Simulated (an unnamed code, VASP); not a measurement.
# One calculation of Na2Y, two programs

```
Na Y
1.0
    -1.64576    3.09974    5.16891
     1.64576   -3.09974    5.16891
     1.64576    3.09974   -5.16891
Na Y
2 1
Direct
  0.67686 0.17686 0.50000
  0.32314 0.82314 0.50000
  0.00000 0.00000 0.00000
```

Alike in both runs: functional PBE; k mesh 6 × 6 × 6; occupations gaussian, width 0.1 eV; no spin polarisation.

The unnamed code relaxed the structure, and its values are those at the end. VASP's run is a single point on that final structure, the one shown.

|  | VASP | unnamed code |
| --- | --- | --- |
| version | VASP 6.6.1 | unnamed code |
| potentials or method | VASP PAW PBE potentials, release 64 (Na_pv, Y_sv) | scalar-relativistic, plane waves, PAW |
| plane-wave cutoff (eV) | 520 | 420 |
| valence electrons in the cell | 25 | 29 |

```tsv
	VASP	unnamed code	unnamed code less VASP
gap on the k mesh at the Fermi level (eV)	none	none	-
pressure (GPa)	0.0	0.0	+0.02
```

A gap of «none» marks a metal or a gap that the smearing closes. With one functional, cell and mesh, what is left measures potentials, basis and numerics. VASP's potentials hold 25 valence electrons a cell and the unnamed code's 29, so a difference there can come from the potentials and not from the codes.

The k mesh is coarse, so the values compare programs but aren't converged.

How long it took:

- unnamed code: 5.9 s of wall time on 1 thread of an AMD EPYC 9B45 (Zen 5), started by `dft run input.yaml --threads 1 --pin off --max-ram 2560MiB --backend cpu --events-out ev --progress --plain --runs-dir out`.

Each run was timed once on a shared host, so it is rough. The unnamed code's time covers its whole relaxation, of 4 steps. The unnamed code was a development build.
